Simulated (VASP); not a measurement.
A run of VASP 6.6.1 is set up as follows.

The input INCAR:

```
SYSTEM = Pb
PREC = Accurate ; ENCUT = 520
EDIFF = 1E-6 ; ISMEAR = 0
SIGMA = 0.1 ; LREAL = .FALSE.
LASPH = .TRUE. ; NELM = 80
ALGO = Fast ; ISIF = 2
LWAVE = .FALSE. ; LCHARG = .FALSE.
GGA = PE ; NBANDS = 36
```

Contents of KPOINTS:

```
regular mesh
0
G
  12 12 4
  0 0 0
```

Contents of POSCAR:

```
Pb
1.0
    3.5641496409      0.0000000000      0.0000000000
   -1.7820748204      3.0866441319      0.0000000000
    0.0000000000      0.0000000000     11.6203298781
Pb
4
Direct
    0.0000000000      0.0000000000      0.0000000000
    0.3333333333      0.6666666667      0.2500000000
    0.0000000000      0.0000000000      0.5000000000
    0.6666666667      0.3333333333      0.7500000000
```

Potentials or basis: VASP PAW PBE potentials, release 64 (Pb_d).

Run with:

```console
$ cat potpaw_PBE.64/Pb_d/POTCAR > POTCAR
$ mpirun -np 1 vasp_std > vasp.out
```

Task: What does it give for the pressure?

Result: -0.1 GPa.

Task: What does it give for the band gap on the k mesh?

Result: Zero (bands 28 and 29 overlap by 7.28 eV).

Caveat: spin-orbit coupling is left out, which moves the levels of the heavy elements.

Timing: the PBE single point behind this (4 atoms in its input) took 2 min of wall time on one MPI rank of Intel Xeon 6975P-C (Granite Rapids). The host was shared, so the time is rough.
